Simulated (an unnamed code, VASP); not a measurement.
**HC5 in VASP and in the unnamed code**

```xyz
24
Lattice="5.0510 0.0000 0.0000 0.0000 2.5255 0.0000 0.0000 0.0000 24.1566" Properties=species:S:1:pos:R:3 pbc="T T T"
C    -0.4513    0.0000    8.1299
C     2.9768    2.5255    8.1299
C     2.6163    1.2628    8.9404
C    -0.0908    1.2628    8.9404
C     1.2628    1.2628    9.7550
C     3.7883    1.2628    9.9328
C     3.7883    2.5255   10.7845
C     1.2628    2.5255   10.6878
C     2.5255    0.0000   11.6319
C     0.0000    0.0000   11.6319
C     0.0000    1.2628   12.5246
C     2.5255    1.2628   12.5246
C     3.7883    1.2628   13.4687
C     1.2628    1.2628   13.3720
C     1.2628    0.0000   14.2238
C     3.7883    0.0000   14.4016
C     0.0908    0.0000   15.2162
C     2.4348    0.0000   15.2162
C     2.0742    1.2628   16.0266
C     0.4513    1.2628   16.0266
H     2.5014    1.2628   17.0409
H     0.0242    1.2628   17.0409
H    -0.0242    0.0000    7.1157
H     2.5497    2.5255    7.1157
```

Alike in both runs: functional PBE; k mesh 4 × 7 × 1; occupations gaussian, width 0.03 eV; no spin polarisation.

The unnamed code relaxed the structure, and its values are those at the end. VASP's run is a single point on that final structure, the one shown.

|  | VASP | unnamed code |
| --- | --- | --- |
| version | VASP 6.6.1 | unnamed code |
| potentials or method | VASP PAW PBE potentials, release 64 (C, H) | scalar-relativistic, plane waves, PAW |
| plane-wave cutoff (eV) | 520 | 420 |
| valence electrons in the cell | 84 | 84 |

The unnamed code gave:

```
gap on the k mesh at the Fermi level (eV) : 3.24
least direct gap on the mesh (eV)         : 3.24
rms of the force components (eV/Å)        : 0.013
```

What did VASP give for the same quantities?

gap on the k mesh at the Fermi level (eV): 3.25; least direct gap on the mesh (eV): 3.25; rms of the force components (eV/Å): 0.019.

How long it took:

|  | VASP | unnamed code |
| --- | --- | --- |
| wall time | not given | 141 s |
| run on | 1 core | 4 threads |
| processor | virtual AMD Turin | Intel Xeon at 2.5 GHz (Skylake/Cascade Lake) |
| launch command | `mpirun -np 1 vasp_std > vasp.out` | `dft run input.yaml --threads 4 --pin off --max-ram 12288MiB --backend cpu --events-out ev --progress --plain --runs-dir out` |

Each run was timed once on a shared host, so it is rough. The unnamed code's time covers its whole relaxation, of 6 steps. The unnamed code was a development build. These times show the scale of the cost.
